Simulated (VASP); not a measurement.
# B3As (Pm-3m) in VASP: a series of runs, part 2 of 2

VASP 6.6.1.

## (3) Relaxation of cell and atoms, PBE

INCAR

```
PREC = Accurate
ENCUT = 500
EDIFF = 1E-7
ISMEAR = 0
SIGMA = 0.1
LREAL = F
LASPH = T
NELM = 120
ALGO = Normal
ISIF = 3
LWAVE = F
LCHARG = F
GGA = PE
IBRION = 2
NSW = 100
EDIFFG = -0.01
GGA_COMPAT = F
NELMIN = 4
```

KPOINTS

```
Automatic mesh
0
Gamma
  14 14 14
```

POSCAR

```
B3As
1.0
    3.3775079095      0.0000000000      0.0000000000
    0.0000000000      3.3775079095      0.0000000000
    0.0000000000      0.0000000000      3.3775079095
B As
3 1
Direct
    0.0000000000      0.5000000000      0.5000000000
    0.5000000000      0.0000000000      0.5000000000
    0.5000000000      0.5000000000      0.0000000000
    0.0000000000      0.0000000000      0.0000000000
```

Potentials or basis: VASP PAW PBE potentials, release 64 (B, As).

Run with:

```
> cat potpaw_PBE.64/B/POTCAR potpaw_PBE.64/As/POTCAR > POTCAR
> mpirun -np 1 vasp_std > vasp.out
```

OUTCAR:

```text
PREC = Accurate
   ENCUT = 500
   EDIFF = 1E-7
   ISMEAR = 0
   LREAL = F
   LASPH = T
   NELM = 120
   ISIF = 3
   GGA = PE
   IBRION = 2
   NSW = 100
   EDIFFG = -0.01
   NELMIN = 4

 ion  position               nearest neighbor table
   1  0.000  0.500  0.500-   4 2.39   4 2.39   4 2.39   4 2.39
   2  0.500  0.000  0.500-   4 2.39   4 2.39   4 2.39   4 2.39
   3  0.500  0.500  0.000-   4 2.39   4 2.39   4 2.39   4 2.39
   4  0.000  0.000  0.000-   1 2.39   2 2.39   3 2.39   1 2.39   2 2.39   1 2.39   3 2.39   1 2.39
                             2 2.39   3 2.39   2 2.39   3 2.39

  LATTYP: Found a simple cubic cell.
 ALAT       =     3.3775079095

  Lattice vectors:

 A1 = (   3.3775079095,   0.0000000000,   0.0000000000)
 A2 = (   0.0000000000,   3.3775079095,   0.0000000000)
 A3 = (   0.0000000000,   0.0000000000,   3.3775079095)

Analysis of symmetry for initial positions (statically):
=====================================================================
 Subroutine PRICEL returns:
 Original cell was already a primitive cell.

 Routine SETGRP: Setting up the symmetry group for a
 simple cubic supercell.

 Subroutine GETGRP returns: Found 48 space group operations
 (whereof 48 operations were pure point group operations)
 out of a pool of 48 trial point group operations.

The static configuration has the point symmetry O_h .

Analysis of symmetry for dynamics (positions and initial velocities):
=====================================================================
 Subroutine PRICEL returns:
 Original cell was already a primitive cell.

 Routine SETGRP: Setting up the symmetry group for a
 simple cubic supercell.

 Subroutine GETGRP returns: Found 48 space group operations
 (whereof 48 operations were pure point group operations)
 out of a pool of 48 trial point group operations.

The dynamic configuration has the point symmetry O_h .

 Subroutine INISYM returns: Found 48 space group operations
 (whereof 48 operations are pure point group operations),
 and found     1 'primitive' translations

----------------------------------------------------------------------------------------

                                     Primitive cell

  volume of cell :      38.5291

  direct lattice vectors                    reciprocal lattice vectors
     3.377507909  0.000000000  0.000000000     0.296076287  0.000000000  0.000000000
     0.000000000  3.377507909  0.000000000     0.000000000  0.296076287  0.000000000
     0.000000000  0.000000000  3.377507909     0.000000000  0.000000000  0.296076287

  length of vectors
     3.377507909  3.377507909  3.377507909     0.296076287  0.296076287  0.296076287

  position of ions in fractional coordinates (direct lattice)
     0.000000000  0.500000000  0.500000000
[... 125 lines left out ...]

 Free energy of the ion-electron system (eV)
  ---------------------------------------------------
  ext. energy  EPLUGINS =         0.00000000
  ---------------------------------------------------
  free energy    TOTEN  =       -16.92010120 eV

  energy without entropy =      -16.91342597  energy(sigma->0) =      -16.91676358

------------------------ aborting loop because EDIFF is reached ----------------------------------------

  FORCE on cell =-STRESS in cart. coord.  units (eV):
  Direction    XX          YY          ZZ          XY          YZ          ZX
  --------------------------------------------------------------------------------------
  -------------------------------------------------------------------------------------
  Total        0.1168117      0.1168117      0.1168117      0.0000000     -0.0000000      0.0000000
  in kB        4.8574420      4.8574420      4.8574420      0.0000000     -0.0000000      0.0000000
  external PRESSURE =       4.8574420 kB  Pullay stress =       0.0000000 kB

 VOLUME and BASIS-vectors are now :
 -----------------------------------------------------------------------------
  energy-cutoff  :      500.00
  volume of cell :       38.53
      direct lattice vectors                 reciprocal lattice vectors
     3.377507909  0.000000000  0.000000000     0.296076287  0.000000000  0.000000000
     0.000000000  3.377507909  0.000000000     0.000000000  0.296076287  0.000000000
     0.000000000  0.000000000  3.377507909     0.000000000  0.000000000  0.296076287

 POSITION                                       TOTAL-FORCE (eV/Angst)
 -----------------------------------------------------------------------------------
      0.00000      1.68875      1.68875         0.000000      0.000000      0.000000
      1.68875      0.00000      1.68875         0.000000      0.000000      0.000000
      1.68875      1.68875      0.00000         0.000000      0.000000      0.000000
      0.00000      0.00000      0.00000         0.000000      0.000000      0.000000
 -----------------------------------------------------------------------------------
    total drift:                                0.000000      0.000000      0.000000

  FREE ENERGIE OF THE ION-ELECTRON SYSTEM (eV)
  ---------------------------------------------------
  free  energy   TOTEN  =       -16.9201011962 eV

  energy  without entropy=      -16.9134259693  energy(sigma->0) =      -16.91676358

--------------------------------------- Ionic step        2  -------------------------------------------

 number of electron      14.0000002 magnetization

 Free energy of the ion-electron system (eV)
  ---------------------------------------------------
  ext. energy  EPLUGINS =         0.00000000
  ---------------------------------------------------
  free energy    TOTEN  =       -16.92032784 eV

  energy without entropy =      -16.91365296  energy(sigma->0) =      -16.91699040

 E-fermi :   8.0234     XC(G=0): -11.8508

 val. band max:        7.9978810993   @ k =   0.2857   0.1429   0.1429
 cond. band min:       8.0263679333   @ k =   0.2857   0.2143   0.1429
 fundamental gap:      0.0284868340
 Fermi energy:         8.0233639419

 k-point     1 :       0.0000    0.0000    0.0000
  band No.  band energies     occupation
      1      -8.7789      2.00000
      2       2.0838      2.00000
      3       2.0838      2.00000
      4       2.0838      2.00000
      5       3.8339      2.00000
      6       5.4444      2.00000
      7       5.4444      2.00000
      8      11.2453      0.00000
      9      11.2453      0.00000
     10      11.2453      0.00000
     11      12.2167      0.00000
[... 309 lines left out ...]
 k-point    24 :       0.3571    0.2143    0.0000
  band No.  band energies     occupation
      1      -6.9539      2.00000
      2      -2.8139      2.00000
      3       0.3309      2.00000
      4       3.8579      2.00000
      5       4.2349      2.00000
      6       6.4284      2.00000
      7       7.7525      1.99987
      8       8.9737      0.00000
      9      10.4295      0.00000
     10      10.9119      0.00000
     11      11.2107      0.00000

 [... further k-points ...]

------------------------ aborting loop because EDIFF is reached ----------------------------------------

  FORCE on cell =-STRESS in cart. coord.  units (eV):
  Direction    XX          YY          ZZ          XY          YZ          ZX
  --------------------------------------------------------------------------------------
  -------------------------------------------------------------------------------------
  Total       -0.0082314     -0.0082314     -0.0082314      0.0000000      0.0000000     -0.0000000
  in kB       -0.3408500     -0.3408500     -0.3408500      0.0000000      0.0000000     -0.0000000
  external PRESSURE =      -0.3408500 kB  Pullay stress =       0.0000000 kB

 VOLUME and BASIS-vectors are now :
 -----------------------------------------------------------------------------
  energy-cutoff  :      500.00
  volume of cell :       38.69
      direct lattice vectors                 reciprocal lattice vectors
     3.382266231  0.000000000  0.000000000     0.295659753  0.000000000  0.000000000
     0.000000000  3.382266231  0.000000000    -0.000000000  0.295659753  0.000000000
     0.000000000 -0.000000000  3.382266231     0.000000000 -0.000000000  0.295659753

 POSITION                                       TOTAL-FORCE (eV/Angst)
 -----------------------------------------------------------------------------------
      0.00000      1.69113      1.69113         0.000000     -0.000000      0.000000
      1.69113     -0.00000      1.69113         0.000000      0.000000      0.000000
      1.69113      1.69113      0.00000         0.000000      0.000000      0.000000
      0.00000      0.00000      0.00000         0.000000     -0.000000      0.000000
 -----------------------------------------------------------------------------------
    total drift:                                0.000000      0.000000      0.000000

  FREE ENERGIE OF THE ION-ELECTRON SYSTEM (eV)
  ---------------------------------------------------
  free  energy   TOTEN  =       -16.9203278400 eV

  energy  without entropy=      -16.9136529617  energy(sigma->0) =      -16.91699040

 reached required accuracy - stopping structural energy minimisation
```

OSZICAR:

```text
N       E                     dE             d eps       ncg     rms          rms(c)
DAV:   1     0.221637539487E+02    0.22164E+02   -0.63692E+03  2640   0.111E+03
[... 12 lines left out ...]
       N       E                     dE             d eps       ncg     rms          rms(c)
DAV:   1    -0.169204837580E+02   -0.38253E-03   -0.69266E-03  2703   0.708E-01    0.653E-02
DAV:   2    -0.169203720696E+02    0.11169E-03   -0.18179E-04  3402   0.115E-01    0.414E-02
DAV:   3    -0.169203310255E+02    0.41044E-04   -0.10794E-04  3122   0.627E-02    0.120E-02
DAV:   4    -0.169203283350E+02    0.26905E-05   -0.16545E-05  3163   0.285E-02    0.354E-03
DAV:   5    -0.169203277502E+02    0.58488E-06   -0.16558E-06  3223   0.998E-03    0.133E-03
DAV:   6    -0.169203278400E+02   -0.89883E-07   -0.14451E-07  2196   0.318E-03
   2 F= -.16920328E+02 E0= -.16916990E+02  d E =-.226644E-03
```

CONTCAR:

```text
B3As
   1.00000000000000
     3.3822662305957389    0.0000000000000000    0.0000000000000000
     0.0000000000000000    3.3822662305957389    0.0000000000000000
     0.0000000000000000   -0.0000000000000000    3.3822662305957389
  B               As
     3     1
Direct
     0.0000000000000000    0.5000000000000000    0.5000000000000000
     0.5000000000000000    0.0000000000000000    0.5000000000000000
     0.5000000000000000    0.5000000000000000    0.0000000000000000
     0.0000000000000000    0.0000000000000000    0.0000000000000000

  0.00000000E+00  0.00000000E+00  0.00000000E+00
  0.00000000E+00  0.00000000E+00  0.00000000E+00
  0.00000000E+00  0.00000000E+00  0.00000000E+00
  0.00000000E+00  0.00000000E+00  0.00000000E+00
```

It took 68 s on 1 thread of Intel Xeon (Emerald Rapids), shared host; peak memory 0.2 GiB.

Results:

```
Free energy                           : -16.9203 eV
Relaxed volume                        : 9.67 Å³/atom
Relaxed cell                          : a = 3.382 Å, b = 3.382 Å, c = 3.382 Å, α = 90.00°, β = 90.00°, γ = 90.00°
Space group after relaxing (to 0.1 Å) : Pm-3m (No. 221)
Energy gained by relaxing             : 0.1 meV/atom
Ionic steps                           : 2
Pressure after relaxing               : 0.0 GPa
Band gap on the k mesh                : zero (bands 7 and 8 overlap by 7.26 eV)
```

The path:
| step | energy change (eV) | largest force (eV/Å) | pressure (GPa) | volume (Å³) |
| --- | --- | --- | --- | --- |
| 1 | 0.0000 | 0.0000 | 0.49 | 38.53 |
| 2 | -0.0002 | 0.0000 | -0.03 | 38.69 |

Final structure:
```
B As
1.0
     3.38227    0.00000    0.00000
     0.00000    3.38227    0.00000
     0.00000    0.00000    3.38227
B As
3 1
Direct
  0.00000 0.50000 0.50000
  0.50000 0.00000 0.50000
  0.50000 0.50000 0.00000
  0.00000 0.00000 0.00000
```

The gap in the log of VASP goes by the Fermi energy; the results here count the filled bands.